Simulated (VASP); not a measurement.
# W in VASP: single point with PBE

Aim: the single point of W with PBE.

Program: VASP 6.6.1. These are calculated values, not measurements. Logs are shortened: lines on timing, memory, paths and dates and some standing lists are left out, and cuts for length are marked.

## Step 1: The cell of the first run

The cell holds a slab with vacuum, 4 atoms: a = 3.064 Å, b = 3.064 Å, c = 25.831 Å, α = 90.00°, β = 90.00°, γ = 90.00°.

## Step 2: Single point, PBE

INCAR reads:

```
  PREC = Accurate
  ENCUT = 400
  EDIFF = 1E-6
  ISMEAR = 1
  SIGMA = 0.1
  LREAL = False
  LASPH = True
  NELM = 120
  ALGO = Normal
  ISIF = 2
  LWAVE = False
  LCHARG = False
  LDIPOL = True
  IDIPOL = 3
  DIPOL = 0.5 0.5 0.655
  GGA = PE
  NBANDS = 36
  GGA_COMPAT = False
  NELMDL = -8
```

KPOINTS reads:

```
regular mesh
0
Gamma
  16 16 1
```

POSCAR reads:

```
W
1.0
    3.0636050812      0.0000000000      0.0000000000
    0.0000000000      3.0636050812      0.0000000000
    0.0000000000      0.0000000000     25.8314539597
W
4
Direct
    0.0000000000      0.0000000000      0.5628651626
    0.5000000000      0.5000000000      0.6221591164
    1.0000000000      0.0000000000      0.6885764120
    0.5000000000      0.5000000000      0.7469464288
```

Potentials or basis: VASP PAW PBE potentials, release 64 (W_sv).

On the command line:

```bash
$ cat potpaw_PBE.64/W_sv/POTCAR > POTCAR
$ mpirun -np 1 vasp_std > vasp.out
```

OUTCAR:

```text
PREC = Accurate
   ENCUT = 400
   EDIFF = 1E-6
   ISMEAR = 1
   LREAL = False
   LASPH = True
   NELM = 120
   ISIF = 2
   GGA = PE
   NELMDL = -8

 ion  position               nearest neighbor table
   1  0.000  0.000  0.563-   2 2.65   2 2.65   2 2.65   2 2.65   3 3.25
   2  0.500  0.500  0.622-   1 2.65   1 2.65   1 2.65   1 2.65   3 2.76   3 2.76   3 2.76   3 2.76
                             4 3.22
   3  0.000  0.000  0.689-   4 2.64   4 2.64   4 2.64   4 2.64   2 2.76   2 2.76   2 2.76   2 2.76
                             1 3.25
   4  0.500  0.500  0.747-   3 2.64   3 2.64   3 2.64   3 2.64   2 3.22

  LATTYP: Found a simple tetragonal cell.
 ALAT       =     3.0636050812
 C/A-ratio  =     8.4317179516

  Lattice vectors:

 A1 = (   3.0636050812,   0.0000000000,   0.0000000000)
 A2 = (   0.0000000000,   3.0636050812,   0.0000000000)
 A3 = (   0.0000000000,   0.0000000000,  25.8314539597)

Analysis of symmetry for initial positions (statically):
=====================================================================
 Subroutine PRICEL returns:
 Original cell was already a primitive cell.

 Routine SETGRP: Setting up the symmetry group for a
 simple tetragonal supercell.

 Subroutine GETGRP returns: Found  8 space group operations
 (whereof  8 operations were pure point group operations)
 out of a pool of 16 trial point group operations.

The static configuration has the point symmetry C_4v.

Analysis of symmetry for dynamics (positions and initial velocities):
=====================================================================
 Subroutine PRICEL returns:
 Original cell was already a primitive cell.

 Routine SETGRP: Setting up the symmetry group for a
 simple tetragonal supercell.

 Subroutine GETGRP returns: Found  8 space group operations
 (whereof  8 operations were pure point group operations)
 out of a pool of 16 trial point group operations.

The dynamic configuration has the point symmetry C_4v.

 Subroutine INISYM returns: Found  8 space group operations
 (whereof  8 operations are pure point group operations),
 and found     1 'primitive' translations

----------------------------------------------------------------------------------------

                                     Primitive cell

  volume of cell :     242.4457

  direct lattice vectors                    reciprocal lattice vectors
     3.063605081  0.000000000  0.000000000     0.326412829  0.000000000  0.000000000
[... 99 lines left out ...]
   TEBEG  =    0.0;   TEEND  =   0.0 temperature during run
   PSTRESS=    0.0 pullay stress
   NELECT =      56.0000    total number of electrons
   NUPDOWN=      -1.0000    fix difference up-down
   EMIN   =  10.00;   EMAX   =-10.00  energy-range for DOS
   EFERMI =   0.00;   METHOD = LEGACY
   ISMEAR =     1;   SIGMA  =   0.10  broadening in eV -4-tet -1-fermi 0-gaus
   EFERMI_NEDOS =   21; number of points for ismear=-14 and -15
   IALGO  =     38    algorithm
   IMIX   =      4    mixing-type and parameters
     AMIX     =   0.40;   BMIX     =  1.00
     AMIX_MAG =   1.60;   BMIX_MAG =  1.00
  volume/ion in A,a.u.               =      60.61       409.03
  Fermi-wavevector in a.u.,A,eV,Ry     =   1.004460  1.898154 13.727464  1.008940
  Thomas-Fermi vector in A             =   2.137077
   LORBIT       =      0    0 simple, 1 ext, 2 COOP (PROOUT), +10 PAW based schemes
   GGA     = PE    functional components
   LHFCALC =     F    Hartree Fock is set to
   AEXX    =    0.0000 exact exchange contribution
   IVDW    =     0    specifies the selected vdW correction
   LEPSILON=     F    determine dielectric tensor
   LRPA    =     F    only Hartree local field effects (RPA)
 non-spin polarized calculation
 Methfessel and Paxton  Order N= 1 SIGMA  =   0.10
  energy-cutoff  :      400.00
  volume of cell :      242.45
 maximum number of plane-waves:      4440
 NGX is ok and might be reduce to    20

 dipolmoment           0.000000      0.000000      0.002392 electrons x Angstroem

 number of electron      56.0000003 magnetization

 dipolmoment           0.000000      0.000000     -0.000858 electrons x Angstroem

 Free energy of the ion-electron system (eV)
  ---------------------------------------------------
  ext. energy  EPLUGINS =         0.00000000
  ---------------------------------------------------
  free energy    TOTEN  =       -46.79426528 eV

  energy without entropy =      -46.79505648  energy(sigma->0) =      -46.79452901

 E-fermi :  -0.1024     XC(G=0):  -4.4374

 val. band max:       -0.1138307302   @ k =   0.1250   0.0000   0.0000
 cond. band min:      -0.0867320852   @ k =   0.0000   0.0000   0.0000
 fundamental gap:      0.0270986450
 Fermi energy:        -0.1023887114

 k-point     1 :       0.0000    0.0000    0.0000
  band No.  band energies     occupation
      1     -73.8769      2.00000
      2     -73.8132      2.00000
      3     -73.6820      2.00000
      4     -73.6318      2.00000
      5     -38.4736      2.00000
      6     -38.3275      2.00000
[... 925 lines left out ...]
     35       3.5942      0.00000
     36       3.6070      0.00000

 [... further k-points ...]

------------------------ aborting loop because EDIFF is reached ----------------------------------------

 vacuum level on the upper side and lower side of the slab       (xc-potential included)        -0.021        -0.005

  FORCE on cell =-STRESS in cart. coord.  units (eV):
  Direction    XX          YY          ZZ          XY          YZ          ZX
  --------------------------------------------------------------------------------------
  -------------------------------------------------------------------------------------
  Total        1.2921028      1.2921028      0.0334661      0.0000000     -0.0000000      0.0000000
  in kB        8.5387294      8.5387294      0.2211570      0.0000000     -0.0000000      0.0000000
  external PRESSURE =       5.7662052 kB  Pullay stress =       0.0000000 kB

 VOLUME and BASIS-vectors are now :
 -----------------------------------------------------------------------------
  energy-cutoff  :      400.00
  volume of cell :      242.45
      direct lattice vectors                 reciprocal lattice vectors
     3.063605081  0.000000000  0.000000000     0.326412829  0.000000000  0.000000000
     0.000000000  3.063605081  0.000000000     0.000000000  0.326412829  0.000000000
     0.000000000  0.000000000 25.831453960     0.000000000  0.000000000  0.038712494

 POSITION                                       TOTAL-FORCE (eV/Angst)
 -----------------------------------------------------------------------------------
      0.00000      0.00000     14.53963         0.000000      0.000000      0.232859
      1.53180      1.53180     16.07127         0.000000     -0.000000     -0.471671
      0.00000      0.00000     17.78693        -0.000000      0.000000      0.218396
      1.53180      1.53180     19.29471         0.000000      0.000000      0.020415
 -----------------------------------------------------------------------------------
    total drift:                               -0.000000      0.000000      0.000495

  FREE ENERGIE OF THE ION-ELECTRON SYSTEM (eV)
  ---------------------------------------------------
  free  energy   TOTEN  =       -46.7942652773 eV

  energy  without entropy=      -46.7950564850  energy(sigma->0) =      -46.79452901

 vacuum level on the upper side and lower side of the slab         4.079         4.095
```

stdout:

```text
POSCAR found type information on POSCAR W
 POSCAR found :  1 types and       4 ions
 scaLAPACK will be used
 LDA part: xc-table for (Slater+PW92), standard interpolation
 POSCAR, INCAR and KPOINTS ok, starting setup
 FFT: planning ... GRIDC
 FFT: planning ... GRID_SOFT
 FFT: planning ... GRID
 WAVECAR not read
 entering main loop
```

Wall time 6.8 min (1 thread of Intel Xeon 8481C, shared host); peak memory 0.36 GiB.

What came out:

- Free energy: -46.7943 eV
- Largest force: 0.472 eV/Å
- Band gap on the k mesh: zero (bands 28 and 29 overlap by 2.27 eV)

Forces on the atoms (eV/Å):
```
W    0.000  0.000  0.233
W    0.000  0.000 -0.472
W    0.000  0.000  0.218
W    0.000  0.000  0.020
```

Levels at points of the mesh, in eV from the Fermi level:
```csv
k point,band 24,band 25,band 26,band 27,band 28,band 29,band 30,band 31,band 32,band 33
"(0.00, 0.00, 0.00)",-0.90,-0.90,-0.51,-0.16,-0.03,-0.03,0.02,1.14,1.21,1.64
"(0.50, 0.00, 0.00)",-2.38,-0.67,-0.65,-0.42,-0.40,0.44,0.53,1.39,1.45,2.85
"(0.50, 0.50, 0.00)",-2.57,-1.07,-1.07,1.95,1.95,2.35,2.37,3.04,3.04,3.50
```

Caveat: spin-orbit coupling is left out, which moves the levels of the heavy elements.

The gap in the log of VASP goes by the Fermi energy; the results here count the filled bands.